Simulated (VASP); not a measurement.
# Ge2As in VASP: single point with PBE

Aim: the single point of Ge2As with PBE.

Program: VASP 6.6.1. These are calculated values, not measurements. Logs are shortened: lines on timing, memory, paths and dates and some standing lists are left out, and cuts for length are marked.

## 1. The cell of the first run

The typed cell holds 6 atoms: a = 5.580 Å, b = 5.580 Å, c = 4.851 Å, α = 90.00°, β = 90.00°, γ = 90.00°.

The cell was generated, and may not be a known phase.

## 2. Single point, PBE

INCAR

```
ALGO     = Normal         # electronic algorithm
EDIFF    = 1E-6           # SCF threshold, eV
ENCUT    = 500            # plane-wave cutoff, eV
GGA      = PE             # functional
GGA_COMPAT= F            
ISIF     = 2              # what is computed and relaxed
ISMEAR   = 0              # smearing method
LASPH    = T              # aspherical terms in the spheres
LCHARG   = F              # write CHGCAR
LREAL    = F              # projectors in reciprocal space
LWAVE    = F              # write WAVECAR
NBANDS   = 42             # bands
NELM     = 120            # most SCF steps
PREC     = Accurate       # precision mode
SIGMA    = 0.2            # smearing width, eV
```

KPOINTS

```
k-points
0
Gamma
  3 3 4
```

POSCAR

```
Ge2As
1.0
    5.5795406616      0.0000000000      0.0000000000
    0.0000000000      5.5795406616      0.0000000000
    0.0000000000      0.0000000000      4.8509204814
Ge As
4 2
Direct
    0.1663976749      0.1663976749      0.7528299425
    0.8336023251      0.8336023251      0.7528299425
    0.3336023251      0.6663976749      0.2528299425
    0.6663976749      0.3336023251      0.2528299425
    0.0000000000      0.0000000000      0.2527850049
    0.5000000000      0.5000000000      0.7527850049
```

Potentials or basis: VASP PAW PBE potentials, release 64 (Ge_d, As).

On the command line:

```bash
$ cat potpaw_PBE.64/Ge_d/POTCAR potpaw_PBE.64/As/POTCAR > POTCAR
$ mpirun -np 1 vasp_std > vasp.out
```

OUTCAR:

```text
EDIFF = 1E-6
   ENCUT = 500
   GGA = PE
   ISIF = 2
   ISMEAR = 0
   LASPH = T
   LREAL = F
   NELM = 120
   PREC = Accurate

 ion  position               nearest neighbor table
   1  0.166  0.166  0.753-   2 2.63   6 2.63   5 2.76   5 2.76
   2  0.834  0.834  0.753-   1 2.63   6 2.63   5 2.76   5 2.76
   3  0.334  0.666  0.253-   4 2.63   5 2.63   6 2.76   6 2.76
   4  0.666  0.334  0.253-   3 2.63   5 2.63   6 2.76   6 2.76
   5  0.000  0.000  0.253-   3 2.63   4 2.63   1 2.76   2 2.76   1 2.76   2 2.76
   6  0.500  0.500  0.753-   1 2.63   2 2.63   3 2.76   4 2.76   3 2.76   4 2.76

  LATTYP: Found a simple tetragonal cell.
 ALAT       =     5.5795406616
 C/A-ratio  =     0.8694121570

  Lattice vectors:

 A1 = (   5.5795406616,   0.0000000000,   0.0000000000)
 A2 = (   0.0000000000,   5.5795406616,   0.0000000000)
 A3 = (   0.0000000000,   0.0000000000,   4.8509204814)

Analysis of symmetry for initial positions (statically):
=====================================================================
 Subroutine PRICEL returns:
 Original cell was already a primitive cell.

 Routine SETGRP: Setting up the symmetry group for a
 simple tetragonal supercell.

 Subroutine GETGRP returns: Found  8 space group operations
 (whereof  4 operations were pure point group operations)
 out of a pool of 16 trial point group operations.

The static configuration has the point symmetry C_2v.
 The point group associated with its full space group is C_4v.

Analysis of symmetry for dynamics (positions and initial velocities):
=====================================================================
 Subroutine PRICEL returns:
 Original cell was already a primitive cell.

 Routine SETGRP: Setting up the symmetry group for a
 simple tetragonal supercell.

 Subroutine GETGRP returns: Found  8 space group operations
 (whereof  4 operations were pure point group operations)
 out of a pool of 16 trial point group operations.

The dynamic configuration has the point symmetry C_2v.
 The point group associated with its full space group is C_4v.

 Subroutine INISYM returns: Found  8 space group operations
 (whereof  4 operations are pure point group operations),
 and found     1 'primitive' translations

----------------------------------------------------------------------------------------

                                     Primitive cell

  volume of cell :     151.0153

  direct lattice vectors                    reciprocal lattice vectors
     5.579540662  0.000000000  0.000000000     0.179226223  0.000000000  0.000000000
     0.000000000  5.579540662  0.000000000     0.000000000  0.179226223  0.000000000
     0.000000000  0.000000000  4.850920481     0.000000000  0.000000000  0.206146442

  length of vectors
     5.579540662  5.579540662  4.850920481     0.179226223  0.179226223  0.206146442

  position of ions in fractional coordinates (direct lattice)
     0.166397675  0.166397675  0.752829943
     0.833602325  0.833602325  0.752829943
     0.333602325  0.666397675  0.252829943
     0.666397675  0.333602325  0.252829943
     0.000000000  0.000000000  0.252785005
     0.500000000  0.500000000  0.752785005

  ion indices of the primitive-cell ions
   primitive index   ion index
                 1           1
                 2           2
                 3           3
                 4           4
                 5           5
                 6           6

----------------------------------------------------------------------------------------

 KPOINTS: k-points

Automatic generation of k-mesh.
 Grid dimensions read from file:
 generate k-points for:    3    3    4

 Generating k-lattice:

  Cartesian coordinates                     Fractional coordinates (reciprocal lattice)
     0.059742074  0.000000000  0.000000000     0.333333333  0.000000000  0.000000000
     0.000000000  0.059742074  0.000000000     0.000000000  0.333333333  0.000000000
     0.000000000  0.000000000  0.051536611     0.000000000  0.000000000  0.250000000

  Length of vectors
     0.059742074  0.059742074  0.051536611

  Shift w.r.t. Gamma in fractional coordinates (k-lattice)
     0.000000000  0.000000000  0.000000000

 Subroutine IBZKPT returns following result:
 ===========================================

 Found      9 irreducible k-points:

 Following reciprocal coordinates:
            Coordinates               Weight
  0.000000  0.000000  0.000000      1.000000
  0.333333  0.000000  0.000000      4.000000
  0.333333  0.333333  0.000000      4.000000
  0.000000  0.000000  0.250000      2.000000
  0.333333  0.000000  0.250000      8.000000
  0.333333  0.333333  0.250000      8.000000
  0.000000  0.000000  0.500000      1.000000
  0.333333  0.000000  0.500000      4.000000
  0.333333  0.333333  0.500000      4.000000
   k-points           NKPTS =      9   k-points in BZ     NKDIM =      9   number of bands    NBANDS=     42
   number of dos      NEDOS =    301   number of ions     NIONS =      6
   total plane-waves  NPLWV =  63504
   dimension x,y,z NGX =    42 NGY =   42 NGZ =   36
   dimension x,y,z NGXF=    84 NGYF=   84 NGZF=   72
   ions per type =               4   2
   NGX,Y,Z   is equivalent  to a cutoff of  12.51, 12.51, 12.34 a.u.
   NGXF,Y,Z  is equivalent  to a cutoff of  25.03, 25.03, 24.68 a.u.
 SYSTEM =  unknown system
   PREC   = accura    normal or accurate (medium, high low for compatibility)
   ISTART =      0    job   : 0-new  1-cont  2-samecut
   ICHARG =      2    charge: 1-file 2-atom 10-const
   ISPIN  =      1    spin polarized calculation?
   LNONCOLLINEAR =      F non collinear calculations
   LSORBIT =      F    spin-orbit coupling
   LASPH  =      T    aspherical Exc in radial PAW
   ENCUT  =  500.0 eV  36.75 Ry    6.06 a.u.  10.17 10.17  8.84*2*pi/ulx,y,z
   NELM   =    120;   NELMIN=  2; NELMDL= -5     # of ELM steps
   EDIFF  = 0.1E-05   stopping-criterion for ELM
   LREAL  =      F    real-space projection
   EDIFFG = 0.1E-04   stopping-criterion for IOM
   NSW    =      0    number of steps for IOM
   IBRION =     -1    ionic relax: 0-MD 1-quasi-New 2-CG
   NFREE  =      0    steps in history (QN), initial steepest desc. (CG)
   ISIF   =      2    stress and relaxation
   ISYM   =      2    0-nonsym 1-usesym 2-fastsym
   POTIM  = 0.5000    time-step for ionic-motion
   TEBEG  =    0.0;   TEEND  =   0.0 temperature during run
   PSTRESS=    0.0 pullay stress
   NELECT =      66.0000    total number of electrons
   NUPDOWN=      -1.0000    fix difference up-down
   EMIN   =  10.00;   EMAX   =-10.00  energy-range for DOS
   EFERMI =   0.00;   METHOD = LEGACY
   ISMEAR =     0;   SIGMA  =   0.20  broadening in eV -4-tet -1-fermi 0-gaus
   EFERMI_NEDOS =   21; number of points for ismear=-14 and -15
   IALGO  =     38    algorithm
   IMIX   =      4    mixing-type and parameters
     AMIX     =   0.40;   BMIX     =  1.00
     AMIX_MAG =   1.60;   BMIX_MAG =  1.00
  volume/ion in A,a.u.               =      25.17       169.85
  Fermi-wavevector in a.u.,A,eV,Ry     =   1.242365  2.347729 21.000187  1.543470
  Thomas-Fermi vector in A             =   2.376722
   LORBIT       =      0    0 simple, 1 ext, 2 COOP (PROOUT), +10 PAW based schemes
   GGA     = PE    functional components
   LHFCALC =     F    Hartree Fock is set to
   AEXX    =    0.0000 exact exchange contribution
   IVDW    =     0    specifies the selected vdW correction
   LEPSILON=     F    determine dielectric tensor
   LRPA    =     F    only Hartree local field effects (RPA)
 non-spin polarized calculation
 Gauss-broadening in eV      SIGMA  =   0.20
  energy-cutoff  :      500.00
  volume of cell :      151.02
 maximum number of plane-waves:      3856
 NGX is ok and might be reduce to    42

 number of electron      65.9999960 magnetization

 Free energy of the ion-electron system (eV)
  ---------------------------------------------------
  ext. energy  EPLUGINS =         0.00000000
  ---------------------------------------------------
  free energy    TOTEN  =       -24.21865951 eV

  energy without entropy =      -24.15965561  energy(sigma->0) =      -24.18915756

 E-fermi :   3.9755     XC(G=0):  -9.5346

 val. band max:        3.9600132116   @ k =   0.0000   0.0000   0.2500
 cond. band min:       4.0688311515   @ k =   0.0000   0.0000   0.0000
 fundamental gap:      0.1088179399
 Fermi energy:         3.9754856170

 k-point     1 :       0.0000    0.0000    0.0000
  band No.  band energies     occupation
      1     -20.8636      2.00000
      2     -20.8636      2.00000
      3     -20.8448      2.00000
      4     -20.8384      2.00000
      5     -20.8365      2.00000
      6     -20.8365      2.00000
[... 34 lines left out ...]
     41       9.0516      0.00000
     42       9.5553      0.00000

 k-point     2 :       0.3333    0.0000    0.0000
  band No.  band energies     occupation
      1     -20.8628      2.00000
      2     -20.8628      2.00000
      3     -20.8433      2.00000
      4     -20.8401      2.00000
      5     -20.8384      2.00000
      6     -20.8377      2.00000
[... 34 lines left out ...]
     41       7.9973      0.00000
     42       8.1793      0.00000

 k-point     3 :       0.3333    0.3333    0.0000
  band No.  band energies     occupation
      1     -20.8635      2.00000
      2     -20.8628      2.00000
      3     -20.8416      2.00000
      4     -20.8400      2.00000
      5     -20.8375      2.00000
      6     -20.8375      2.00000
[... 34 lines left out ...]
     41       8.4542      0.00000
     42       9.7420      0.00000

 k-point     4 :       0.0000    0.0000    0.2500
  band No.  band energies     occupation
      1     -20.8637      2.00000
      2     -20.8635      2.00000
      3     -20.8435      2.00000
      4     -20.8388      2.00000
      5     -20.8369      2.00000
      6     -20.8369      2.00000
[... 169 lines left out ...]
     41       9.5555      0.00000
     42       9.5941      0.00000

 k-point     8 :       0.3333    0.0000    0.5000
  band No.  band energies     occupation
      1     -20.8630      2.00000
      2     -20.8630      2.00000
      3     -20.8403      2.00000
      4     -20.8403      2.00000
      5     -20.8367      2.00000
      6     -20.8367      2.00000
[... 34 lines left out ...]
     41       9.3096      0.00000
     42       9.3096      0.00000

 k-point     9 :       0.3333    0.3333    0.5000
  band No.  band energies     occupation
      1     -20.8632      2.00000
      2     -20.8627      2.00000
      3     -20.8398      2.00000
      4     -20.8397      2.00000
      5     -20.8371      2.00000
      6     -20.8366      2.00000
[... 34 lines left out ...]
     41       9.0207      0.00000
     42       9.2714      0.00000

------------------------ aborting loop because EDIFF is reached ----------------------------------------

  FORCE on cell =-STRESS in cart. coord.  units (eV):
  Direction    XX          YY          ZZ          XY          YZ          ZX
  --------------------------------------------------------------------------------------
  -------------------------------------------------------------------------------------
  Total        0.0340864      0.0340864      0.0864149      0.0000000      0.0000000      0.0000000
  in kB        0.3616357      0.3616357      0.9168073      0.0000000      0.0000000      0.0000000
  external PRESSURE =       0.5466929 kB  Pullay stress =       0.0000000 kB

 VOLUME and BASIS-vectors are now :
 -----------------------------------------------------------------------------
  energy-cutoff  :      500.00
  volume of cell :      151.02
      direct lattice vectors                 reciprocal lattice vectors
     5.579540662  0.000000000  0.000000000     0.179226223  0.000000000  0.000000000
     0.000000000  5.579540662  0.000000000     0.000000000  0.179226223  0.000000000
     0.000000000  0.000000000  4.850920481     0.000000000  0.000000000  0.206146442

 POSITION                                       TOTAL-FORCE (eV/Angst)
 -----------------------------------------------------------------------------------
      0.92842      0.92842      3.65192        -0.002621     -0.002621      0.000209
      4.65112      4.65112      3.65192         0.002621      0.002621      0.000209
      1.86135      3.71819      1.22646         0.002621     -0.002621      0.000209
      3.71819      1.86135      1.22646        -0.002621      0.002621      0.000209
      0.00000      0.00000      1.22624        -0.000000     -0.000000     -0.000418
      2.78977      2.78977      3.65170        -0.000000     -0.000000     -0.000418
 -----------------------------------------------------------------------------------
    total drift:                                0.000000      0.000000      0.006151

  FREE ENERGIE OF THE ION-ELECTRON SYSTEM (eV)
  ---------------------------------------------------
  free  energy   TOTEN  =       -24.2186595080 eV

  energy  without entropy=      -24.1596556067  energy(sigma->0) =      -24.18915756
```

Wall time 44 s (1 thread of Intel Xeon 8481C, shared host); peak memory 0.25 GiB.

What came out:

* Free energy: -24.2187 eV
* Pressure: 0.1 GPa
* Largest force: 0.004 eV/Å
* Band gap on the k mesh: zero (bands 33 and 34 overlap by 1.40 eV)

Forces in eV/Å, atoms in the order of the input:
```
Ge  -0.003 -0.003  0.000
Ge   0.003  0.003  0.000
Ge   0.003 -0.003  0.000
Ge  -0.003  0.003  0.000
As   0.000  0.000  0.000
As   0.000  0.000  0.000
```

Levels at points of the mesh, in eV from the Fermi level:
```tsv
k point	band 30	band 31	band 32	band 33	band 34	band 35	band 36	band 37
(0.00, 0.00, 0.00)	-2.41	-1.90	-1.07	-0.47	0.09	0.09	0.73	0.73
(0.00, 0.00, 0.50)	-1.45	-1.17	-1.17	-0.44	-0.44	-0.10	-0.10	1.26
```

Caveat: the k points lie up to 0.38 Å⁻¹ apart, too coarse for converged energies and pressures of a metal.

The gap in the log of VASP goes by the Fermi energy; the results here count the filled bands.